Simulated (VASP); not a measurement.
# HgSbH4 (P4/mmm) in VASP: notebook, part 2 of 2

VASP 6.6.1. Earlier steps stand in the parts before.

### Step 4. Single point, PBE

File INCAR:

```
SYSTEM = HgSbH4
PREC     = Accurate       ! precision mode
ENCUT    = 520            ! plane-wave cutoff, eV
EDIFF    = 1E-6           ! SCF threshold, eV
ISMEAR   = 0              ! smearing method
SIGMA    = 0.1            ! smearing width, eV
LREAL    = .False.        ! projectors in reciprocal space
LASPH    = .True.         ! aspherical terms in the spheres
NELM     = 100            ! most SCF steps
ALGO     = Normal         ! electronic algorithm
ISIF     = 2              ! what is computed and relaxed
LWAVE    = .False.        ! write WAVECAR
LCHARG   = .True.         ! write CHGCAR
GGA      = PE             ! functional
LELF     = .True.         ! ELF
LVHAR    = .True.       
NBANDS   = 20             ! bands
```

File KPOINTS:

```
Automatic mesh
0
Gamma
  6 6 14
  0 0 0
```

File POSCAR:

```
HgSbH4
1.0
    6.6197299319      0.0000000000      0.0000000000
    0.0000000000      6.6197299319      0.0000000000
    0.0000000000      0.0000000000      2.5786445640
Hg Sb H
1 1 4
Direct
    0.5000000000      0.5000000000      0.5000000000
    0.0000000000      0.0000000000      0.5000000000
    0.0000000000      0.5000000000      0.0000000000
    0.5000000000      0.0000000000      0.0000000000
    0.0000000000      0.5000000000      0.5000000000
    0.5000000000      0.0000000000      0.5000000000
```

Potentials or basis: VASP PAW PBE potentials, release 64 (Hg, Sb, H).

Run with:

```sh
> cat potpaw_PBE.64/Hg/POTCAR potpaw_PBE.64/Sb/POTCAR potpaw_PBE.64/H/POTCAR > POTCAR
> mpirun -np 1 vasp_std > vasp.out
```

OUTCAR:

```text
SYSTEM = HgSbH4
   PREC = Accurate
   ENCUT = 520
   EDIFF = 1E-6
   ISMEAR = 0
   LREAL = .False.
   LASPH = .True.
   NELM = 100
   ISIF = 2
   GGA = PE

 ion  position               nearest neighbor table
   1  0.500  0.500  0.500-
   2  0.000  0.000  0.500-
   3  0.000  0.500  0.000-
   4  0.500  0.000  0.000-
   5  0.000  0.500  0.500-
   6  0.500  0.000  0.500-

  LATTYP: Found a simple tetragonal cell.
 ALAT       =     6.6197299319
 C/A-ratio  =     0.3895392396

  Lattice vectors:

 A1 = (   6.6197299319,   0.0000000000,   0.0000000000)
 A2 = (   0.0000000000,   6.6197299319,   0.0000000000)
 A3 = (   0.0000000000,   0.0000000000,   2.5786445640)

Analysis of symmetry for initial positions (statically):
=====================================================================
 Subroutine PRICEL returns:
 Original cell was already a primitive cell.

 Routine SETGRP: Setting up the symmetry group for a
 simple tetragonal supercell.

 Subroutine GETGRP returns: Found 16 space group operations
 (whereof 16 operations were pure point group operations)
 out of a pool of 16 trial point group operations.

The static configuration has the point symmetry D_4h.

Analysis of symmetry for dynamics (positions and initial velocities):
=====================================================================
 Subroutine PRICEL returns:
 Original cell was already a primitive cell.

 Routine SETGRP: Setting up the symmetry group for a
 simple tetragonal supercell.

 Subroutine GETGRP returns: Found 16 space group operations
 (whereof 16 operations were pure point group operations)
 out of a pool of 16 trial point group operations.

[... 118 lines left out ...]
   PSTRESS=    0.0 pullay stress
   NELECT =      21.0000    total number of electrons
   NUPDOWN=      -1.0000    fix difference up-down
   EMIN   =  10.00;   EMAX   =-10.00  energy-range for DOS
   EFERMI =   0.00;   METHOD = LEGACY
   ISMEAR =     0;   SIGMA  =   0.10  broadening in eV -4-tet -1-fermi 0-gaus
   EFERMI_NEDOS =   21; number of points for ismear=-14 and -15
   IALGO  =     38    algorithm
   IMIX   =      4    mixing-type and parameters
     AMIX     =   0.40;   BMIX     =  1.00
     AMIX_MAG =   1.60;   BMIX_MAG =  1.00
  volume/ion in A,a.u.               =      18.83       127.09
  Fermi-wavevector in a.u.,A,eV,Ry     =   0.934237  1.765453 11.875159  0.872800
  Thomas-Fermi vector in A             =   2.061021
   LORBIT       =      0    0 simple, 1 ext, 2 COOP (PROOUT), +10 PAW based schemes
   GGA     = PE    functional components
   LHFCALC =     F    Hartree Fock is set to
   AEXX    =    0.0000 exact exchange contribution
   IVDW    =     0    specifies the selected vdW correction
   LEPSILON=     F    determine dielectric tensor
   LRPA    =     F    only Hartree local field effects (RPA)
 non-spin polarized calculation
 Gauss-broadening in eV      SIGMA  =   0.10
  energy-cutoff  :      520.00
  volume of cell :      113.00
 maximum number of plane-waves:      3082
 NGX is ok and might be reduce to    50

 number of electron      21.0000002 magnetization

 Free energy of the ion-electron system (eV)
  ---------------------------------------------------
  ext. energy  EPLUGINS =         0.00000000
  ---------------------------------------------------
  free energy    TOTEN  =       -13.61510435 eV

  energy without entropy =      -13.60762245  energy(sigma->0) =      -13.61136340

 E-fermi :   0.5278     XC(G=0):  -7.6946

 val. band max:        0.4991854246   @ k =   0.5000   0.1667   0.2857
 cond. band min:       0.5358315770   @ k =   0.3333   0.0000   0.4286
 fundamental gap:      0.0366461524
 Fermi energy:         0.5277508690

 k-point     1 :       0.0000    0.0000    0.0000
  band No.  band energies     occupation
      1     -10.4210      2.00000
      2      -8.8146      2.00000
      3      -6.3914      2.00000
      4      -6.1377      2.00000
      5      -6.0800      2.00000
      6      -5.4997      2.00000
[... 541 lines left out ...]
     19       9.4363      0.00000
     20       9.4504      0.00000

 [... further k-points ...]
[... 5 lines left out ...]
  --------------------------------------------------------------------------------------
  -------------------------------------------------------------------------------------
  Total       -0.0511217     -0.0511217      0.3375328      0.0000000      0.0000000      0.0000000
  in kB       -0.7248423     -0.7248423      4.7858003      0.0000000      0.0000000      0.0000000
  external PRESSURE =       1.1120386 kB  Pullay stress =       0.0000000 kB

 VOLUME and BASIS-vectors are now :
 -----------------------------------------------------------------------------
  energy-cutoff  :      520.00
  volume of cell :      113.00
      direct lattice vectors                 reciprocal lattice vectors
     6.619729932  0.000000000  0.000000000     0.151063565  0.000000000  0.000000000
     0.000000000  6.619729932  0.000000000     0.000000000  0.151063565  0.000000000
     0.000000000  0.000000000  2.578644564     0.000000000  0.000000000  0.387800635

 POSITION                                       TOTAL-FORCE (eV/Angst)
 -----------------------------------------------------------------------------------
      3.30986      3.30986      1.28932         0.000000      0.000000      0.000000
      0.00000      0.00000      1.28932         0.000000      0.000000      0.000000
      0.00000      3.30986      0.00000         0.000000      0.000000      0.000000
      3.30986      0.00000      0.00000         0.000000      0.000000      0.000000
      0.00000      3.30986      1.28932         0.000000      0.000000      0.000000
      3.30986      0.00000      1.28932         0.000000      0.000000      0.000000
 -----------------------------------------------------------------------------------
    total drift:                                0.000000      0.000000     -0.000000

  FREE ENERGIE OF THE ION-ELECTRON SYSTEM (eV)
  ---------------------------------------------------
  free  energy   TOTEN  =       -13.6151043458 eV

  energy  without entropy=      -13.6076224496  energy(sigma->0) =      -13.61136340
```

OSZICAR:

```text
N       E                     dE             d eps       ncg     rms          rms(c)
DAV:   1     0.947122296010E+02    0.94712E+02   -0.78033E+03  3200   0.828E+02
DAV:   2    -0.955676791152E+01   -0.10427E+03   -0.98436E+02  3672   0.187E+02
DAV:   3    -0.144495908510E+02   -0.48928E+01   -0.48385E+01  3800   0.414E+01
DAV:   4    -0.144776879816E+02   -0.28097E-01   -0.28085E-01  3772   0.334E+00
DAV:   5    -0.144780029349E+02   -0.31495E-03   -0.31494E-03  3752   0.333E-01    0.548E+00
DAV:   6    -0.137493315707E+02    0.72867E+00   -0.82104E-01  3720   0.682E+00    0.353E+00
DAV:   7    -0.136259462743E+02    0.12339E+00   -0.22048E-01  3484   0.263E+00    0.235E+00
DAV:   8    -0.136153711354E+02    0.10575E-01   -0.45475E-02  3604   0.146E+00    0.846E-01
DAV:   9    -0.136145892838E+02    0.78185E-03   -0.45095E-03  3656   0.429E-01    0.217E-01
DAV:  10    -0.136150413278E+02   -0.45204E-03   -0.14825E-03  3552   0.215E-01    0.763E-02
DAV:  11    -0.136150591168E+02   -0.17789E-04   -0.50695E-05  3640   0.364E-02    0.444E-02
DAV:  12    -0.136151043001E+02   -0.45183E-04   -0.59883E-05  3484   0.424E-02    0.740E-03
DAV:  13    -0.136151043458E+02   -0.45638E-07   -0.25838E-06  3680   0.948E-03
   1 F= -.13615104E+02 E0= -.13611363E+02  d E =-.748190E-02
```

stdout:

```text
POSCAR found type information on POSCAR HgSbH
 POSCAR found :  3 types and       6 ions
 scaLAPACK will be used
 LDA part: xc-table for (Slater+PW92), standard interpolation
 POSCAR, INCAR and KPOINTS ok, starting setup
 FFT: planning ... GRIDC
 FFT: planning ... GRID_SOFT
 FFT: planning ... GRID
 WAVECAR not read
 entering main loop
```

It took 81 s on 1 thread of Intel Xeon 6975P-C (Granite Rapids), shared host; peak memory 0.35 GiB.

Results:

```
Free energy            : -13.6151 eV
Pressure               : 0.1 GPa
Band gap on the k mesh : zero (an odd number of electrons rules out a gap without spin polarisation)
```

Caveat: spin-orbit coupling is left out, which moves the levels of the heavy elements; an odd number of electrons without spin polarisation forces a metal; a magnetic or distorted state may lie lower.

### Step 5. The runs side by side

| task | cell | k mesh | cutoff (eV) | gap on the mesh (eV) | pressure (GPa) |
| --- | --- | --- | --- | --- | --- |
| single point | a = 6.620, b = 6.620, c = 2.579 Å, 6 atoms | 8 × 8 × 14 | 520 | none | 0.1 |
| relaxation of cell and atoms | relaxed from a = 5.464, b = 5.464, c = 2.687 Å, 6 atoms | 8 × 8 × 14 | 600 | none | 0.0 |
| single point | a = 6.620, b = 6.620, c = 2.579 Å, 6 atoms | 6 × 6 × 14 | 520 | none | 0.1 |

Alike in all rows: level PBE; potentials or basis VASP PAW PBE potentials, release 64 (Hg, Sb, H); no spin polarisation; smearing gaussian 0.1 eV.

Caveats: spin-orbit coupling is left out, which moves the levels of the heavy elements; an odd number of electrons without spin polarisation forces a metal; a magnetic or distorted state may lie lower.

Absolute energies hang on the potentials; compare differences alone.

The gap in the log of VASP goes by the Fermi energy; the results here count the filled bands.